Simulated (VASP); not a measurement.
# CuSi16 (a cell with a defect) in VASP: notebook

Runs on CuSi16 (a cell with a defect). Level: PBE. Tasks: single point.

Program: VASP 6.6.1. These are calculated values, not measurements. Logs are shortened: lines on timing, memory, paths and dates and some standing lists are left out, and cuts for length are marked.

## 1. The cell of the first run

The cell holds a defect, 17 atoms: a = 7.679 Å, b = 7.679 Å, c = 7.679 Å, α = 60.00°, β = 60.00°, γ = 60.00°.

## 2. Single point, PBE

INCAR reads:

```
ALGO     = Normal         # electronic algorithm
EDIFF    = 1E-6           # SCF threshold, eV
ENCUT    = 520            # plane-wave cutoff, eV
GGA      = PE             # functional
ISIF     = 2              # what is computed and relaxed
ISMEAR   = 0              # smearing method
LASPH    = True           # aspherical terms in the spheres
LCHARG   = False          # write CHGCAR
LREAL    = Auto         
LWAVE    = False          # write WAVECAR
NBANDS   = 52             # bands
NELECT   = 74.0         
NELM     = 60             # most SCF steps
PREC     = Accurate       # precision mode
SIGMA    = 0.05           # smearing width, eV
```

KPOINTS reads:

```
k-points
0
Gamma
  2 2 2
```

POSCAR reads:

```
CuSi16
1.0
    0.0000000000      5.4300000000      5.4300000000
    5.4300000000      0.0000000000      5.4300000000
    5.4300000000      5.4300000000      0.0000000000
Si Cu
16 1
Direct
    0.0045439227      0.0011516575     -0.0068715470
    0.1071104052      0.1146724678      0.1450916206
   -0.0022406077     -0.0061770718      0.5152034070
    0.1316551565      0.1308323204      0.6186960405
    0.0093589319      0.4833073665     -0.0001931860
    0.1333778085      0.6202372928      0.1180702578
    0.0050448435      0.5039540516      0.4909435543
    0.1317681400      0.6168127072      0.6241353591
    0.4778369245      0.0081242173      0.0028697053
    0.6193782689      0.1312075506      0.1180449355
    0.5062681400      0.0037491713      0.4907806630
    0.6176099448      0.1291331492      0.6268208103
    0.5080569982      0.5040910681     -0.0160735727
    0.6213806630      0.6242979742      0.1222580110
    0.5062572744      0.5021495396      0.4943482505
    0.6311350829      0.6310533149      0.6125387661
    0.8496626151      0.8559946593      0.9159121547
```

Potentials or basis: VASP PAW PBE potentials, release 64 (Si, Cu).

The run is started by

```sh
cat potpaw_PBE.64/Si/POTCAR potpaw_PBE.64/Cu/POTCAR > POTCAR
mpirun -np 1 vasp_std > vasp.out
```

OUTCAR:

```text
EDIFF = 1E-6
   ENCUT = 520
   GGA = PE
   ISIF = 2
   ISMEAR = 0
   LASPH = True
   LREAL = Auto
   NELECT = 74.0
   NELM = 60
   PREC = Accurate

 ion  position               nearest neighbor table
   1  0.005  0.001  0.993-   2 2.32   4 2.35  17 2.39   6 2.39  10 2.42
   2  0.107  0.115  0.145-   1 2.32   5 2.32   3 2.32   9 2.33
   3  0.998  0.994  0.515-   2 2.32   4 2.35   8 2.37  12 2.39  17 2.52
   4  0.132  0.131  0.619-   7 2.34   1 2.35  11 2.35   3 2.35
   5  0.009  0.483  1.000-   2 2.32  17 2.36   8 2.36   6 2.38  14 2.43
   6  0.133  0.620  0.118-   7 2.34  13 2.35   5 2.38   1 2.39  17 2.66
   7  0.005  0.504  0.491-   6 2.34   8 2.34   4 2.34  16 2.34
   8  0.132  0.617  0.624-   7 2.34  15 2.35   5 2.36   3 2.37  17 2.89
   9  0.478  0.008  0.003-   2 2.33  17 2.35  12 2.36  10 2.38  14 2.41
  10  0.619  0.131  0.118-  11 2.34  13 2.34   9 2.38   1 2.42  17 2.61
  11  0.506  0.004  0.491-  16 2.34  10 2.34  12 2.34   4 2.35
  12  0.618  0.129  0.627-  11 2.34  15 2.34   9 2.36   3 2.39  17 2.84
  13  0.508  0.504  0.984-  16 2.33  14 2.33  10 2.34   6 2.35
  14  0.621  0.624  0.122-  13 2.33  15 2.33   9 2.41   5 2.43  17 2.50
  15  0.506  0.502  0.494-  16 2.33  14 2.33  12 2.34   8 2.35
  16  0.631  0.631  0.613-  13 2.33  15 2.33  11 2.34   7 2.34
  17  0.850  0.856  0.916-   9 2.35   5 2.36   1 2.39  14 2.50   3 2.52  10 2.61   6 2.66  12 2.84
                             8 2.89

  LATTYP: Found a face centered cubic cell.
 ALAT       =    10.8600000000

  Lattice vectors:

 A1 = (   0.0000000000,   5.4300000000,   5.4300000000)
 A2 = (   5.4300000000,   0.0000000000,   5.4300000000)
 A3 = (   5.4300000000,   5.4300000000,   0.0000000000)

Analysis of symmetry for initial positions (statically):
=====================================================================
 Subroutine PRICEL returns:
 Original cell was already a primitive cell.

 Routine SETGRP: Setting up the symmetry group for a
 face centered cubic supercell.

 Subroutine GETGRP returns: Found  1 space group operations
 (whereof  1 operations were pure point group operations)
 out of a pool of 48 trial point group operations.

The static configuration has the point symmetry C_1 .

Analysis of symmetry for dynamics (positions and initial velocities):
=====================================================================
 Subroutine PRICEL returns:
 Original cell was already a primitive cell.

 Routine SETGRP: Setting up the symmetry group for a
 face centered cubic supercell.

 Subroutine GETGRP returns: Found  1 space group operations
 (whereof  1 operations were pure point group operations)
 out of a pool of 48 trial point group operations.

The dynamic configuration has the point symmetry C_1 .

 Subroutine INISYM returns: Found  1 space group operations
 (whereof  1 operations are pure point group operations),
 and found     1 'primitive' translations

----------------------------------------------------------------------------------------

                                     Primitive cell

  volume of cell :     320.2060

  direct lattice vectors                    reciprocal lattice vectors
     0.000000000  5.430000000  5.430000000    -0.092081031  0.092081031  0.092081031
     5.430000000  0.000000000  5.430000000     0.092081031 -0.092081031  0.092081031
     5.430000000  5.430000000  0.000000000     0.092081031  0.092081031 -0.092081031

  length of vectors
     7.679179644  7.679179644  7.679179644     0.159489025  0.159489025  0.159489025

  position of ions in fractional coordinates (direct lattice)
     0.004543923  0.001151658  0.993128453
     0.107110405  0.114672468  0.145091621
     0.997759392  0.993822928  0.515203407
     0.131655157  0.130832320  0.618696040
     0.009358932  0.483307367  0.999806814
     0.133377809  0.620237293  0.118070258
[... 9 lines left out ...]
     0.631135083  0.631053315  0.612538766
     0.849662615  0.855994659  0.915912155

  ion indices of the primitive-cell ions
   primitive index   ion index
                 1           1
                 2           2
                 3           3
                 4           4
                 5           5
                 6           6
[... 9 lines left out ...]
                16          16
                17          17

----------------------------------------------------------------------------------------

 KPOINTS: k-points

Automatic generation of k-mesh.
 Grid dimensions read from file:
 generate k-points for:    2    2    2

 Generating k-lattice:

  Cartesian coordinates                     Fractional coordinates (reciprocal lattice)
    -0.046040516  0.046040516  0.046040516     0.500000000  0.000000000  0.000000000
     0.046040516 -0.046040516  0.046040516     0.000000000  0.500000000  0.000000000
     0.046040516  0.046040516 -0.046040516     0.000000000  0.000000000  0.500000000

  Length of vectors
     0.079744512  0.079744512  0.079744512

  Shift w.r.t. Gamma in fractional coordinates (k-lattice)
     0.000000000  0.000000000  0.000000000

 Subroutine IBZKPT returns following result:
 ===========================================

 Found      8 irreducible k-points:

 Following reciprocal coordinates:
            Coordinates               Weight
  0.000000  0.000000  0.000000      1.000000
  0.500000  0.000000  0.000000      1.000000
  0.000000  0.500000  0.000000      1.000000
  0.000000  0.000000  0.500000      1.000000
  0.500000  0.500000  0.500000      1.000000
  0.500000  0.500000  0.000000      1.000000
  0.000000  0.500000  0.500000      1.000000
  0.500000  0.000000  0.500000      1.000000
   k-points           NKPTS =      8   k-points in BZ     NKDIM =      8   number of bands    NBANDS=     52
   number of dos      NEDOS =    301   number of ions     NIONS =     17
   total plane-waves  NPLWV = 216000
   dimension x,y,z NGX =    60 NGY =   60 NGZ =   60
   dimension x,y,z NGXF=   120 NGYF=  120 NGZF=  120
   ions per type =              16   1
   NGX,Y,Z   is equivalent  to a cutoff of  12.99, 12.99, 12.99 a.u.
   NGXF,Y,Z  is equivalent  to a cutoff of  25.98, 25.98, 25.98 a.u.
 SYSTEM =  unknown system
   PREC   = accura    normal or accurate (medium, high low for compatibility)
   ISTART =      0    job   : 0-new  1-cont  2-samecut
[... 17 lines left out ...]
   PSTRESS=    0.0 pullay stress
   NELECT =      74.0000    total number of electrons
   NUPDOWN=      -1.0000    fix difference up-down
   EMIN   =  10.00;   EMAX   =-10.00  energy-range for DOS
   EFERMI =   0.00;   METHOD = LEGACY
   ISMEAR =     0;   SIGMA  =   0.05  broadening in eV -4-tet -1-fermi 0-gaus
   EFERMI_NEDOS =   21; number of points for ismear=-14 and -15
   IALGO  =     38    algorithm
   IMIX   =      4    mixing-type and parameters
     AMIX     =   0.40;   BMIX     =  1.00
     AMIX_MAG =   1.60;   BMIX_MAG =  1.00
  volume/ion in A,a.u.               =      18.84       127.11
  Fermi-wavevector in a.u.,A,eV,Ry     =   1.004636  1.898488 13.732283  1.009294
  Thomas-Fermi vector in A             =   2.137265
   LORBIT       =      0    0 simple, 1 ext, 2 COOP (PROOUT), +10 PAW based schemes
   GGA     = PE    functional components
   LHFCALC =     F    Hartree Fock is set to
   AEXX    =    0.0000 exact exchange contribution
   IVDW    =     0    specifies the selected vdW correction
   LEPSILON=     F    determine dielectric tensor
   LRPA    =     F    only Hartree local field effects (RPA)
 non-spin polarized calculation
 Gauss-broadening in eV      SIGMA  =   0.05
  energy-cutoff  :      520.00
  volume of cell :      320.21
 maximum number of plane-waves:      8646
 NGX is ok and might be reduce to    60

 number of electron      74.0000002 magnetization

 Free energy of the ion-electron system (eV)
  ---------------------------------------------------
  ext. energy  EPLUGINS =         0.00000000
  ---------------------------------------------------
  free energy    TOTEN  =       -94.21000122 eV

  energy without entropy =      -94.20879450  energy(sigma->0) =      -94.20939786

 E-fermi :   6.3673     XC(G=0):  -9.6062

 val. band max:        6.3008851177   @ k =   0.0000   0.0000   0.0000
 cond. band min:       6.4337557356   @ k =   0.0000   0.0000   0.0000
 fundamental gap:      0.1328706179
 Fermi energy:         6.3673204575

 k-point     1 :       0.0000    0.0000    0.0000
  band No.  band energies     occupation
      1      -5.8981      2.00000
      2      -3.5288      2.00000
      3      -3.5205      2.00000
      4      -3.4949      2.00000
      5      -3.4731      2.00000
      6      -2.0431      2.00000
[... 41 lines left out ...]
     48       8.5017      0.00000
     49       8.6348      0.00000

 k-point     2 :       0.5000    0.0000    0.0000
  band No.  band energies     occupation
      1      -5.2049      2.00000
      2      -4.9715      2.00000
      3      -3.3180      2.00000
      4      -3.2297      2.00000
      5      -3.1749      2.00000
      6      -3.0339      2.00000
[... 41 lines left out ...]
     48       9.7569      0.00000
     49       9.8702      0.00000

 k-point     3 :       0.0000    0.5000    0.0000
  band No.  band energies     occupation
      1      -5.2109      2.00000
      2      -4.9598      2.00000
      3      -3.3108      2.00000
      4      -3.2536      2.00000
      5      -3.1746      2.00000
      6      -3.0363      2.00000
[... 41 lines left out ...]
     48       9.7569      0.00000
     49       9.9130      0.00000

 k-point     4 :       0.0000    0.0000    0.5000
  band No.  band energies     occupation
      1      -5.2473      2.00000
      2      -4.9171      2.00000
      3      -3.2656      2.00000
      4      -3.2573      2.00000
      5      -3.2108      2.00000
      6      -3.0484      2.00000
[... 41 lines left out ...]
     48       9.7899      0.00000
     49       9.8517      0.00000

 k-point     5 :       0.5000    0.5000    0.5000
  band No.  band energies     occupation
      1      -5.2210      2.00000
      2      -4.9463      2.00000
      3      -3.3009      2.00000
      4      -3.2641      2.00000
      5      -3.1837      2.00000
      6      -3.0392      2.00000
[... 41 lines left out ...]
     48       9.7805      0.00000
     49       9.9202      0.00000

 k-point     6 :       0.5000    0.5000    0.0000
  band No.  band energies     occupation
      1      -4.9401      2.00000
      2      -4.7210      2.00000
      3      -3.8717      2.00000
      4      -3.7825      2.00000
      5      -3.7519      2.00000
      6      -3.7415      2.00000
[... 41 lines left out ...]
     48      10.4957      0.00000
     49      10.5314      0.00000

 k-point     7 :       0.0000    0.5000    0.5000
  band No.  band energies     occupation
      1      -4.9356      2.00000
      2      -4.7266      2.00000
      3      -3.8721      2.00000
      4      -3.7785      2.00000
      5      -3.7572      2.00000
      6      -3.7377      2.00000
[... 41 lines left out ...]
     48      10.4973      0.00000
     49      10.5245      0.00000

 k-point     8 :       0.5000    0.0000    0.5000
  band No.  band energies     occupation
      1      -4.9334      2.00000
      2      -4.7295      2.00000
      3      -3.8730      2.00000
      4      -3.7710      2.00000
      5      -3.7653      2.00000
      6      -3.7351      2.00000
[... 41 lines left out ...]
     48      10.5086      0.00000
     49      10.5247      0.00000
 [bands above 49 left out]

------------------------ aborting loop because EDIFF is reached ----------------------------------------

  FORCE on cell =-STRESS in cart. coord.  units (eV):
  Direction    XX          YY          ZZ          XY          YZ          ZX
  --------------------------------------------------------------------------------------
  -------------------------------------------------------------------------------------
  Total       -1.6586266     -1.8557237     -1.0241766      0.0119621     -0.0837785      0.5602960
  in kB       -8.2990754     -9.2852676     -5.1245525      0.0598535     -0.4191924      2.8034875
  external PRESSURE =      -7.5696318 kB  Pullay stress =       0.0000000 kB

 VOLUME and BASIS-vectors are now :
 -----------------------------------------------------------------------------
  energy-cutoff  :      520.00
  volume of cell :      320.21
      direct lattice vectors                 reciprocal lattice vectors
     0.000000000  5.430000000  5.430000000    -0.092081031  0.092081031  0.092081031
     5.430000000  0.000000000  5.430000000     0.092081031 -0.092081031  0.092081031
     5.430000000  5.430000000  0.000000000     0.092081031  0.092081031 -0.092081031

 POSITION                                       TOTAL-FORCE (eV/Angst)
 -----------------------------------------------------------------------------------
      5.39894      5.41736      0.03093         0.004089      0.023245      0.017248
      1.41052      1.36946      1.20428         0.034451     -0.002585      0.003173
      8.19401      8.21539     10.81429        -0.003804      0.005037     -0.010735
      4.06994      4.07441      1.42531        -0.000509      0.006889      0.007277
      8.05331      5.47977      2.67518        -0.006973      0.001405     -0.009594
      4.00901      1.36536      4.09213        -0.004663      0.006120      0.009910
[... 9 lines left out ...]
      6.75270      6.75315      6.85368        -0.011797     -0.007581      0.000046
      9.62145      9.58707      9.26172         0.045788      0.002768      0.028944
 -----------------------------------------------------------------------------------
    total drift:                               -0.005153     -0.004651      0.001793

  FREE ENERGIE OF THE ION-ELECTRON SYSTEM (eV)
  ---------------------------------------------------
  free  energy   TOTEN  =       -94.2100012202 eV

  energy  without entropy=      -94.2087944974  energy(sigma->0) =      -94.20939786
```

Wall time 5.1 min (1 thread of Intel Xeon Platinum 8488C (Sapphire Rapids), shared host); peak memory 0.48 GiB.

What came out:

| Quantity | Value |
| --- | --- |
| Free energy | -94.2100 eV |
| Largest force | 0.054 eV/Å |

Forces on the atoms (eV/Å):
```
Si   0.004  0.023  0.017
Si   0.034 -0.003  0.003
Si  -0.004  0.005 -0.011
Si  -0.001  0.007  0.007
Si  -0.007  0.001 -0.010
Si  -0.005  0.006  0.010
Si  -0.011 -0.004 -0.001
Si  -0.009  0.000 -0.004
Si   0.014 -0.019 -0.027
Si  -0.008 -0.002  0.002
Si  -0.011  0.000  0.001
Si   0.001  0.005 -0.012
Si  -0.012  0.004  0.004
Si  -0.002 -0.013 -0.007
Si  -0.019 -0.005  0.000
Si  -0.012 -0.008  0.000
Cu   0.046  0.003  0.029
```

Levels at points of the mesh, in eV from the Fermi level:
```tsv
k point	band 34	band 35	band 36	band 37	band 38	band 39	band 40	band 41
(0.00, 0.00, 0.00)	-0.85	-0.61	-0.18	-0.07	0.07	0.57	0.63	0.64
(0.50, 0.00, 0.00)	-0.91	-0.86	-0.75	-0.73	0.51	1.20	1.36	1.37
(0.00, 0.50, 0.00)	-0.91	-0.83	-0.76	-0.71	0.54	1.19	1.36	1.37
(0.00, 0.00, 0.50)	-0.88	-0.85	-0.68	-0.54	0.55	1.08	1.35	1.38
(0.50, 0.50, 0.50)	-0.89	-0.82	-0.78	-0.64	0.57	1.13	1.33	1.35
(0.50, 0.50, 0.00)	-1.52	-1.42	-1.39	-0.93	0.67	1.09	2.04	2.11
(0.00, 0.50, 0.50)	-1.50	-1.44	-1.40	-0.96	0.69	1.08	2.05	2.10
(0.50, 0.00, 0.50)	-1.47	-1.46	-1.40	-0.97	0.69	1.08	2.05	2.08
```

Caveat: the k points lie up to 0.50 Å⁻¹ apart; the cell carries a net charge on a neutralising background, which shifts energy and pressure; the cell is charged against a uniform background, so pressure and absolute levels hang on convention.

## 3. Single point, PBE

INCAR reads:

```
  ALGO = Normal
  EDIFF = 1E-7
  ENCUT = 520
  GGA = PE
  ISIF = 2
  ISMEAR = 0
  LASPH = T
  LCHARG = F
  LREAL = Auto
  LWAVE = F
  NBANDS = 52
  NELECT = 74.0
  NELM = 60
  PREC = Accurate
  SIGMA = 0.05
```

KPOINTS is that of step 2.

POSCAR reads:

```
CuSi16
1.0
    0.0000000000      5.4300000000      5.4300000000
    5.4300000000      0.0000000000      5.4300000000
    5.4300000000      5.4300000000      0.0000000000
Si Cu
16 1
Direct
   -0.0037952118     -0.0082103131     -0.0110957643
    0.1039435543      0.1149326888      0.1281531308
    0.0059784530     -0.0002650092      0.4961399632
    0.1317600368      0.1301279926      0.6144213628
    0.0076186924      0.4835356354      0.0034763352
    0.1307074586      0.6151673112      0.1242964088
    0.0047265193      0.5030605893      0.4970604052
    0.1341389503      0.6194177716      0.6242975138
    0.4749842541      0.0066835175      0.0085680479
    0.6155073665      0.1274081031      0.1234184162
    0.5064086556      0.0028254144      0.4960907919
    0.6197853591      0.1299542357      0.6283201657
    0.5052156538      0.5002257827     -0.0047521179
    0.6196934622      0.6239017495      0.1295645488
    0.5088469613      0.5025154696      0.5016086556
    0.6308219153      0.6302618785      0.6232278085
    0.8472174033      0.8572448435      0.8729768877
```

Potentials or basis: VASP PAW PBE potentials, release 64 (Si, Cu).

The run is started by

```sh
cat potpaw_PBE.64/Si/POTCAR potpaw_PBE.64/Cu/POTCAR > POTCAR
mpirun -np 1 vasp_std > vasp.out
```

Run time: 5.9 min. Hardware: 1 thread of Intel Xeon Platinum 8488C (Sapphire Rapids), shared host; peak memory 0.48 GiB.

The run converged. Its results:

| Quantity | Value |
| --- | --- |
| Free energy | -94.2129 eV |
| Largest force | 0.059 eV/Å |

Forces in eV/Å, atoms in the order of the input:
```
Si   0.004  0.016  0.002
Si   0.022 -0.023  0.018
Si  -0.017 -0.011  0.017
Si  -0.003  0.006 -0.003
Si  -0.002  0.019 -0.004
Si   0.008  0.009  0.003
Si  -0.001  0.014  0.000
Si  -0.010 -0.004  0.003
Si   0.032 -0.014 -0.012
Si  -0.010  0.008 -0.001
Si  -0.010  0.010 -0.008
Si  -0.003 -0.006 -0.009
Si   0.007  0.025  0.010
Si   0.007 -0.002 -0.023
Si  -0.010 -0.002  0.006
Si   0.003  0.010 -0.001
Cu  -0.019 -0.056  0.000
```

Levels at points of the mesh, in eV from the Fermi level:
```
           k point  band 34  band 35  band 36  band 37  band 38  band 39  band 40  band 41
(0.00, 0.00, 0.00)    -0.86    -0.61    -0.18    -0.08     0.08     0.57     0.62     0.64
(0.50, 0.00, 0.00)    -0.91    -0.87    -0.76    -0.73     0.50     1.21     1.36     1.37
(0.00, 0.50, 0.00)    -0.90    -0.83    -0.77    -0.70     0.55     1.19     1.35     1.37
(0.00, 0.00, 0.50)    -0.89    -0.83    -0.79    -0.64     0.56     1.14     1.33     1.35
(0.50, 0.50, 0.50)    -0.88    -0.84    -0.68    -0.55     0.55     1.06     1.34     1.38
(0.50, 0.50, 0.00)    -1.52    -1.41    -1.39    -0.94     0.67     1.09     2.03     2.10
(0.00, 0.50, 0.50)    -1.47    -1.46    -1.39    -0.98     0.69     1.07     2.04     2.08
(0.50, 0.00, 0.50)    -1.50    -1.43    -1.40    -0.96     0.68     1.08     2.04     2.09
```

Caveat: the k points lie up to 0.50 Å⁻¹ apart; the cell carries a net charge on a neutralising background, which shifts energy and pressure; the cell is charged against a uniform background, so pressure and absolute levels hang on convention.
